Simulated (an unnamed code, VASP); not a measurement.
## AlGaN2 in VASP and in the unnamed code

The input POSCAR:

```
AlGaN2
1.0
    3.0937638930      0.0000000000      0.0000000000
    0.0000000000      3.0937638930      0.0000000000
    0.0000000000      0.0000000000      4.2911228018
Al Ga N
1 1 2
Direct
    0.5000000000      0.5000000000      0.5000000000
    0.0000000000      0.0000000000      0.0000000000
    0.5000000000      0.0000000000      0.7382648100
    0.0000000000      0.5000000000      0.2617351900
```

File INCAR.step1:

```
SYSTEM = AlGaN2
ALGO     = Normal         ! electronic algorithm
EDIFF    = 1E-5           ! SCF threshold, eV
ENCUT    = 1460           ! plane-wave cutoff, eV
GGA      = PE             ! functional
GGA_COMPAT= .FALSE.      
ISMEAR   = 0              ! smearing method
LASPH    = .TRUE.         ! aspherical terms in the spheres
LCHARG   = .FALSE.        ! write CHGCAR
LREAL    = .FALSE.        ! projectors in reciprocal space
LWAVE    = .TRUE.         ! write WAVECAR
NBANDS   = 21             ! bands
NELM     = 120            ! most SCF steps
PREC     = Accurate       ! precision mode
SIGMA    = 0.05           ! smearing width, eV
```

INCAR.step2

```
SYSTEM = AlGaN2
ALGO     = Normal         ! electronic algorithm
EDIFF    = 1E-6           ! SCF threshold, eV
ENCUT    = 1460           ! plane-wave cutoff, eV
GGA_COMPAT= .FALSE.      
ISIF     = 2              ! what is computed and relaxed
ISMEAR   = 0              ! smearing method
ISTART   = 1            
LASPH    = .TRUE.         ! aspherical terms in the spheres
LCHARG   = .FALSE.        ! write CHGCAR
LMIXTAU  = .TRUE.       
LREAL    = .FALSE.        ! projectors in reciprocal space
LWAVE    = .FALSE.        ! write WAVECAR
METAGGA  = R2SCAN         ! meta-GGA
NBANDS   = 21             ! bands
NELM     = 120            ! most SCF steps
PREC     = Accurate       ! precision mode
SIGMA    = 0.05           ! smearing width, eV
```

File KPOINTS:

```
k-points
0
G
  8 8 6
  0 0 0
```

Input for the unnamed code:

```yaml
crystal:
  lattice:
    - [3.093763893, 0.0, 0.0]
    - [0.0, 3.093763893, 0.0]
    - [0.0, 0.0, 4.2911228018]
  atoms:
    - { symbol: Al, position: [0.5, 0.5, 0.5] }
    - { symbol: Ga, position: [0.0, 0.0, 0.0] }
    - { symbol: "N", position: [0.5, 0.0, 0.73826481] }
    - { symbol: "N", position: [0.0, 0.5, 0.26173519] }
basis:
  ecutwfc: 500
kpoints:
  mp_grid: { grid: [8, 8, 6] }
hamiltonian:
  xc: r2scan
scf:
  occupations: { method: gaussian, width: 0.05 }
output:
  forces: true
  stress: true
  eigenvalues: true
```

Change from the starting cell: strain -0.015 along x and y, -0.030 along z, atoms carried along.

Alike in both runs: task single point; functional r2SCAN; k mesh 8 × 8 × 6; occupations gaussian, width 0.05 eV; no spin polarisation.

```csv
,VASP,unnamed code
version,VASP 6.6.1,unnamed code
potentials or method,"VASP PAW PBE potentials, release 64 (Al, Ga_d, N_h)","scalar-relativistic, plane waves, PAW"
plane-wave cutoff (eV),1460,500
valence electrons in the cell,26,26
```

|  | VASP | unnamed code | unnamed code less VASP |
| --- | --- | --- | --- |
| gap on the k mesh at the Fermi level (eV) | 3.85 | 3.84 | -0.006 |
| least direct gap on the mesh (eV) | 3.85 | 3.84 | -0.006 |
| pressure (GPa) | 13.8 | 13.5 | -0.38 |
| traceless stress, the component that is largest in VASP (GPa) | 1.22 | 1.18 | -0.042 |
| rms of the force components (eV/Å) | 0.017 | 0.022 | +0.0054 |

VASP's potentials were made for PBE, not for r2SCAN. Atom by atom the forces differ by 0.039 eV/Å (rms over components).

How long it took:

- unnamed code: 12 s of wall time on 1 thread of an Intel Xeon Platinum 8259CL (Skylake/Cascade Lake), started by `dft run input.yaml --threads 1 --pin off --max-ram 2560MiB --backend cpu --events-out ev --progress --plain --runs-dir out`.

Each run was timed once on a shared host, so it is rough. A run may also have computed things that aren't shown. The unnamed code was a development build. These times show the scale of the cost.
